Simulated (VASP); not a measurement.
# MoSe (F-43m) in VASP: further runs

The runs below take MoSe through single point, with PBE.

All numbers are computed with VASP 6.6.1; they aren't measurements. Logs are shortened: lines on timing, memory, paths and dates and some standing lists are left out, and cuts for length are marked.

### Step 1. The cell of the first run

It takes space group F-43m (No. 216, cubic). The conventional cell has a = 5.679 Å, b = 5.679 Å, c = 5.679 Å, α = 90.00°, β = 90.00°, γ = 90.00°. Within 3.2 Å of Mo (site symmetry -43m) lie 4 Se at 2.46 Å. Se (site symmetry -43m) has 4 Mo at 2.46 Å within 3.2 Å.

### Step 2. Single point, PBE, collinear spin

INCAR reads:

```
SYSTEM = MoSe
PREC = Accurate ; ENCUT = 520
EDIFF = 1E-7 ; ISMEAR = 0
SIGMA = 0.1 ; LREAL = .False.
LASPH = .True. ; NELM = 150
ALGO = Normal ; ISIF = 2
LWAVE = .False. ; LCHARG = .False.
ISPIN = 2 ; MAGMOM = 0.5 0
LORBIT = 11 ; LMAXMIX = 4
GGA = PE ; NBANDS = 21
```

KPOINTS reads:

```
Automatic mesh
0
Gamma
  12 12 12
  0 0 0
```

POSCAR reads:

```
MoSe
1.0
    0.0000000000      2.8392909712      2.8392909712
    2.8392909712      0.0000000000      2.8392909712
    2.8392909712      2.8392909712      0.0000000000
Mo Se
1 1
Direct
    0.0000000000      0.0000000000      0.0000000000
    0.2500000000      0.2500000000      0.2500000000
```

Potentials or basis: VASP PAW PBE potentials, release 64 (Mo_sv, Se).

On the command line:

```console
$ cat potpaw_PBE.64/Mo_sv/POTCAR potpaw_PBE.64/Se/POTCAR > POTCAR
$ mpirun -np 1 vasp_std > vasp.out
```

OUTCAR:

```text
SYSTEM = MoSe
   PREC = Accurate
   ENCUT = 520
   EDIFF = 1E-7
   ISMEAR = 0
   LREAL = .False.
   LASPH = .True.
   NELM = 150
   ISIF = 2
   ISPIN = 2
   LORBIT = 11
   GGA = PE

 ion  position               nearest neighbor table
   1  0.000  0.000  0.000-   2 2.46   2 2.46   2 2.46   2 2.46
   2  0.250  0.250  0.250-   1 2.46   1 2.46   1 2.46   1 2.46

  LATTYP: Found a face centered cubic cell.
 ALAT       =     5.6785819424

  Lattice vectors:

 A1 = (   0.0000000000,   2.8392909712,   2.8392909712)
 A2 = (   2.8392909712,   0.0000000000,   2.8392909712)
 A3 = (   2.8392909712,   2.8392909712,   0.0000000000)

Analysis of symmetry for initial positions (statically):
=====================================================================
 Subroutine PRICEL returns:
 Original cell was already a primitive cell.

 Routine SETGRP: Setting up the symmetry group for a
 face centered cubic supercell.

 Subroutine GETGRP returns: Found 24 space group operations
 (whereof 24 operations were pure point group operations)
 out of a pool of 48 trial point group operations.

The static configuration has the point symmetry T_d .

Analysis of symmetry for dynamics (positions and initial velocities):
=====================================================================
 Subroutine PRICEL returns:
 Original cell was already a primitive cell.

 Routine SETGRP: Setting up the symmetry group for a
 face centered cubic supercell.

 Subroutine GETGRP returns: Found 24 space group operations
 (whereof 24 operations were pure point group operations)
 out of a pool of 48 trial point group operations.

The dynamic configuration has the point symmetry T_d .

Analysis of structural, dynamic, and magnetic symmetry:
=====================================================================
 Subroutine PRICEL returns:
 Original cell was already a primitive cell.

 Routine SETGRP: Setting up the symmetry group for a
 face centered cubic supercell.

 Subroutine GETGRP returns: Found 24 space group operations
 (whereof 24 operations were pure point group operations)
 out of a pool of 48 trial point group operations.

The overall configuration has the point symmetry T_d .

 Subroutine INISYM returns: Found 24 space group operations
 (whereof 24 operations are pure point group operations),
 and found     1 'primitive' translations

----------------------------------------------------------------------------------------

                                     Primitive cell

  volume of cell :      45.7783

  direct lattice vectors                    reciprocal lattice vectors
     0.000000000  2.839290971  2.839290971    -0.176100303  0.176100303  0.176100303
     2.839290971  0.000000000  2.839290971     0.176100303 -0.176100303  0.176100303
     2.839290971  2.839290971  0.000000000     0.176100303  0.176100303 -0.176100303

  length of vectors
     4.015363799  4.015363799  4.015363799     0.305014672  0.305014672  0.305014672

  position of ions in fractional coordinates (direct lattice)
     0.000000000  0.000000000  0.000000000
     0.250000000  0.250000000  0.250000000

  ion indices of the primitive-cell ions
   primitive index   ion index
                 1           1
                 2           2

----------------------------------------------------------------------------------------

 KPOINTS: Automatic mesh

Automatic generation of k-mesh.
 Grid dimensions read from file:
 generate k-points for:   12   12   12

 Generating k-lattice:

  Cartesian coordinates                     Fractional coordinates (reciprocal lattice)
    -0.014675025  0.014675025  0.014675025     0.083333333  0.000000000  0.000000000
     0.014675025 -0.014675025  0.014675025     0.000000000  0.083333333  0.000000000
     0.014675025  0.014675025 -0.014675025     0.000000000  0.000000000  0.083333333

  Length of vectors
     0.025417889  0.025417889  0.025417889

  Shift w.r.t. Gamma in fractional coordinates (k-lattice)
     0.000000000  0.000000000  0.000000000

 Subroutine IBZKPT returns following result:
 ===========================================

 Found     72 irreducible k-points:

 Following reciprocal coordinates:
            Coordinates               Weight
  0.000000  0.000000  0.000000      1.000000
  0.083333  0.000000  0.000000      8.000000
  0.166667  0.000000  0.000000      8.000000
  0.250000  0.000000  0.000000      8.000000
  0.333333  0.000000  0.000000      8.000000
  0.416667  0.000000  0.000000      8.000000
[... 16 lines left out ...]
  0.500000  0.166667  0.000000     24.000000
 -0.416667  0.166667  0.000000     24.000000
 [... further k-points ...]
   k-points           NKPTS =     72   k-points in BZ     NKDIM =     72   number of bands    NBANDS=     21
   number of dos      NEDOS =    301   number of ions     NIONS =      2
   total plane-waves  NPLWV =  27000
   dimension x,y,z NGX =    30 NGY =   30 NGZ =   30
   dimension x,y,z NGXF=    60 NGYF=   60 NGZF=   60
   ions per type =               1   1
   NGX,Y,Z   is equivalent  to a cutoff of  12.42, 12.42, 12.42 a.u.
   NGXF,Y,Z  is equivalent  to a cutoff of  24.84, 24.84, 24.84 a.u.
 SYSTEM =  MoSe
   PREC   = accura    normal or accurate (medium, high low for compatibility)
   ISTART =      0    job   : 0-new  1-cont  2-samecut
   ICHARG =      2    charge: 1-file 2-atom 10-const
   ISPIN  =      2    spin polarized calculation?
   LNONCOLLINEAR =      F non collinear calculations
   LSORBIT =      F    spin-orbit coupling
   LASPH  =      T    aspherical Exc in radial PAW
   ENCUT  =  520.0 eV  38.22 Ry    6.18 a.u.   7.47  7.47  7.47*2*pi/ulx,y,z
   NELM   =    150;   NELMIN=  2; NELMDL= -5     # of ELM steps
   EDIFF  = 0.1E-06   stopping-criterion for ELM
   LREAL  =      F    real-space projection
   EDIFFG = 0.1E-05   stopping-criterion for IOM
   NSW    =      0    number of steps for IOM
   IBRION =     -1    ionic relax: 0-MD 1-quasi-New 2-CG
   NFREE  =      0    steps in history (QN), initial steepest desc. (CG)
   ISIF   =      2    stress and relaxation
   ISYM   =      2    0-nonsym 1-usesym 2-fastsym
   POTIM  = 0.5000    time-step for ionic-motion
   TEBEG  =    0.0;   TEEND  =   0.0 temperature during run
   PSTRESS=    0.0 pullay stress
   NELECT =      20.0000    total number of electrons
   NUPDOWN=      -1.0000    fix difference up-down
   EMIN   =  10.00;   EMAX   =-10.00  energy-range for DOS
   EFERMI =   0.00;   METHOD = LEGACY
   ISMEAR =     0;   SIGMA  =   0.10  broadening in eV -4-tet -1-fermi 0-gaus
   EFERMI_NEDOS =   21; number of points for ismear=-14 and -15
   IALGO  =     38    algorithm
   IMIX   =      4    mixing-type and parameters
     AMIX     =   0.40;   BMIX     =  1.00
     AMIX_MAG =   1.60;   BMIX_MAG =  1.00
  volume/ion in A,a.u.               =      22.89       154.46
  Fermi-wavevector in a.u.,A,eV,Ry     =   1.242219  2.347454 20.995269  1.543109
  Thomas-Fermi vector in A             =   2.376583
   LORBIT       =     11    0 simple, 1 ext, 2 COOP (PROOUT), +10 PAW based schemes
   GGA     = PE    functional components
   LHFCALC =     F    Hartree Fock is set to
   AEXX    =    0.0000 exact exchange contribution
   IVDW    =     0    specifies the selected vdW correction
   LEPSILON=     F    determine dielectric tensor
   LRPA    =     F    only Hartree local field effects (RPA)
 spin polarized calculation
 Gauss-broadening in eV      SIGMA  =   0.10
  energy-cutoff  :      520.00
  volume of cell :       45.78
 maximum number of plane-waves:      1258
 NGX is ok and might be reduce to    30

 number of electron      19.9999999 magnetization       0.2195669

 Free energy of the ion-electron system (eV)
  ---------------------------------------------------
  ext. energy  EPLUGINS =         0.00000000
  ---------------------------------------------------
  free energy    TOTEN  =       -13.47797718 eV

  energy without entropy =      -13.46298682  energy(sigma->0) =      -13.47048200

 E-fermi :   6.1946     XC(G=0): -10.2401

 val. band max:        6.1939584784   @ k =   0.4167   0.2500   0.0833
 cond. band min:       6.1985617153   @ k =  -0.4167   0.2500   0.0833
 fundamental gap:      0.0046032369
 Fermi energy:         6.1946471766

 spin component 1

 k-point     1 :       0.0000    0.0000    0.0000
  band No.  band energies     occupation
      1     -54.6468      1.00000
      2     -28.7981      1.00000
      3     -28.7981      1.00000
      4     -28.7981      1.00000
      5      -8.4881      1.00000
      6       1.3545      1.00000
[... 13 lines left out ...]
     20      19.2770      0.00000
     21      19.2770      0.00000

 k-point     2 :       0.0833    0.0000    0.0000
  band No.  band energies     occupation
      1     -54.6466      1.00000
      2     -28.8018      1.00000
      3     -28.7986      1.00000
      4     -28.7986      1.00000
      5      -8.4474      1.00000
      6       1.2650      1.00000
[... 520 lines left out ...]
 k-point    24 :      -0.4167    0.1667    0.0000
  band No.  band energies     occupation
      1     -54.6438      1.00000
      2     -28.8502      1.00000
      3     -28.8152      1.00000
      4     -28.8081      1.00000
      5      -7.7987      1.00000
      6       0.8612      1.00000
[... 13 lines left out ...]
     20      19.3579      0.00000
     21      22.0781      0.00000

 [... further k-points ...]

 spin component 2

 k-point     1 :       0.0000    0.0000    0.0000
  band No.  band energies     occupation
      1     -54.5218      1.00000
      2     -28.6600      1.00000
      3     -28.6600      1.00000
      4     -28.6600      1.00000
      5      -8.4846      1.00000
      6       1.3937      1.00000
[... 13 lines left out ...]
     20      19.3074      0.00000
     21      19.3074      0.00000

 k-point     2 :       0.0833    0.0000    0.0000
  band No.  band energies     occupation
      1     -54.5216      1.00000
      2     -28.6638      1.00000
      3     -28.6605      1.00000
      4     -28.6605      1.00000
      5      -8.4440      1.00000
      6       1.3031      1.00000
[... 520 lines left out ...]
 k-point    24 :      -0.4167    0.1667    0.0000
  band No.  band energies     occupation
      1     -54.5187      1.00000
      2     -28.7126      1.00000
      3     -28.6773      1.00000
      4     -28.6701      1.00000
      5      -7.7982      1.00000
      6       0.8863      1.00000
[... 13 lines left out ...]
     20      19.3992      0.00000
     21      22.1267      0.00000

 [... further k-points ...]
[... 5 lines left out ...]
  --------------------------------------------------------------------------------------
  -------------------------------------------------------------------------------------
  Total       -0.4047616     -0.4047616     -0.4047616     -0.0000000      0.0000000      0.0000000
  in kB      -14.1660960    -14.1660960    -14.1660960     -0.0000000      0.0000000      0.0000000
  external PRESSURE =     -14.1660960 kB  Pullay stress =       0.0000000 kB

 VOLUME and BASIS-vectors are now :
 -----------------------------------------------------------------------------
  energy-cutoff  :      520.00
  volume of cell :       45.78
      direct lattice vectors                 reciprocal lattice vectors
     0.000000000  2.839290971  2.839290971    -0.176100303  0.176100303  0.176100303
     2.839290971  0.000000000  2.839290971     0.176100303 -0.176100303  0.176100303
     2.839290971  2.839290971  0.000000000     0.176100303  0.176100303 -0.176100303

 POSITION                                       TOTAL-FORCE (eV/Angst)
 -----------------------------------------------------------------------------------
      0.00000      0.00000      0.00000        -0.000000     -0.000000     -0.000000
      1.41965      1.41965      1.41965         0.000000      0.000000      0.000000
 -----------------------------------------------------------------------------------
    total drift:                                0.000000      0.000000      0.000000

  FREE ENERGIE OF THE ION-ELECTRON SYSTEM (eV)
  ---------------------------------------------------
  free  energy   TOTEN  =       -13.4779771846 eV

  energy  without entropy=      -13.4629868196  energy(sigma->0) =      -13.47048200

 total charge

# of ion       s       p       d       tot
------------------------------------------
    1        2.248   6.095   4.105  12.448
    2        1.428   2.402   0.135   3.964
--------------------------------------------------
tot          3.676   8.497   4.240  16.412

 magnetization (x)

# of ion       s       p       d       tot
------------------------------------------
    1        0.005   0.001   0.195   0.202
    2       -0.001  -0.008   0.003  -0.006
--------------------------------------------------
tot          0.004  -0.006   0.198   0.196
```

Wall time 2.7 min (1 thread of Intel Xeon Platinum 8488C (Sapphire Rapids), shared host); peak memory 0.26 GiB.

What came out:

- Free energy: -13.4780 eV
- Pressure: -1.4 GPa
- Net moment: 0.22 μB per cell
- Site moments: Mo +0.20; Se -0.01 μB
- Valence electrons inside the program's atomic spheres: Mo 12.45; Se 3.96

Caveat: a moment this small can come from the mesh or the smearing.

### Step 3. Single point, PBE, collinear spin

INCAR reads:

```
  ALGO = Normal
  EDIFF = 1E-6
  ENCUT = 520
  GGA = PE
  ISIF = 2
  ISMEAR = 0
  ISPIN = 2
  LASPH = T
  LCHARG = F
  LMAXMIX = 4
  LORBIT = 11
  LREAL = F
  LWAVE = F
  MAGMOM = 0.31 -0.01
  NBANDS = 21
  NELM = 150
  NUPDOWN = 0.38
  PREC = Accurate
  SIGMA = 0.1
```

KPOINTS reads:

```
k-points
0
Gamma
  12 12 12
```

POSCAR is that of step 2.

Potentials or basis: VASP PAW PBE potentials, release 64 (Mo_sv, Se).

On the command line:

```console
$ cat potpaw_PBE.64/Mo_sv/POTCAR potpaw_PBE.64/Se/POTCAR > POTCAR
$ mpirun -np 1 vasp_std > vasp.out
```

It took 2.1 min on 1 thread of Intel Xeon Platinum 8488C (Sapphire Rapids), shared host; peak memory 0.25 GiB.

The run converged. Its results:

```
Free energy                                           : -13.4786 eV
Pressure                                              : -1.3 GPa
Net moment                                            : 0.38 μB per cell
Site moments                                          : Mo +0.35; Se -0.01 μB
Valence electrons inside the program's atomic spheres : Mo 12.45; Se 3.96
```

Caveat: the total moment is fixed, so each spin has its own Fermi level and the state may be an excited one.
